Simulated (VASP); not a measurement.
Wanted: the native input for a VASP 6.6.1 run.

* Task: relaxation of the atoms
* Functional: PBE
* Potentials or basis: VASP PAW PBE potentials, release 64 (Pt, Se)
* Cutoff: 520 eV
* k mesh: 14 × 14 × 9
* Occupations: fermi-dirac, width 0.05 eV
* Spin: no spin polarisation
* Dipole correction: no
* Further INCAR settings: ALGO = Normal; EDIFF = 1e-07; IBRION = 2; EDIFFG = -0.02; NSW = 80

The structure of PtSe2 lies in POSCAR:

```
PtSe2
1.0
    3.7278000000      0.0000000000      0.0000000000
   -1.8639000000      3.2283695002      0.0000000000
    0.0000000000      0.0000000000      5.0816130000
Pt Se
1 2
Direct
    0.0000000000      0.0000000000      0.0000000000
    0.3333333333      0.6666666667      0.2602149854
    0.6666666667      0.3333333333      0.7397850146
```

This cell differs from its parent crystal: z stretched by +1 %.

These files were run (other wordings do the same):

INCAR

```
SYSTEM = PtSe2
PREC = Accurate
ENCUT = 520
EDIFF = 1E-7
ISMEAR = -1
SIGMA = 0.05
LREAL = .False.
LASPH = .True.
NELM = 100
ALGO = Normal
ISIF = 2
LWAVE = .False.
LCHARG = .False.
GGA = PE
IBRION = 2
NSW = 80
EDIFFG = -0.02
KPAR = 4
```

KPOINTS

```
Automatic mesh
0
Gamma
  14 14 9
  0 0 0
```

Potentials or basis: VASP PAW PBE potentials, release 64 (Pt, Se).

Command:

```console
$ cat potpaw_PBE.64/Pt/POTCAR potpaw_PBE.64/Se/POTCAR > POTCAR
$ mpirun -np 4 vasp_std > vasp.out
```

It gave:

The energy gained by relaxing is 0.4 meV/atom. The ionic steps are 3, the pressure after relaxing is 3.9 GPa and the largest force after relaxing is 0.007 eV/Å. The band gap on the k mesh is zero (bands 11 and 12 overlap by 0.55 eV).

Caveat: the cell differs from its parent crystal (z stretched by +1 %); spin-orbit coupling is left out, which moves the levels of the heavy elements.

Run time: 3.7 min on 4 MPI ranks on AMD EPYC 7571 (shared host), peak memory 0.29 GiB a rank.
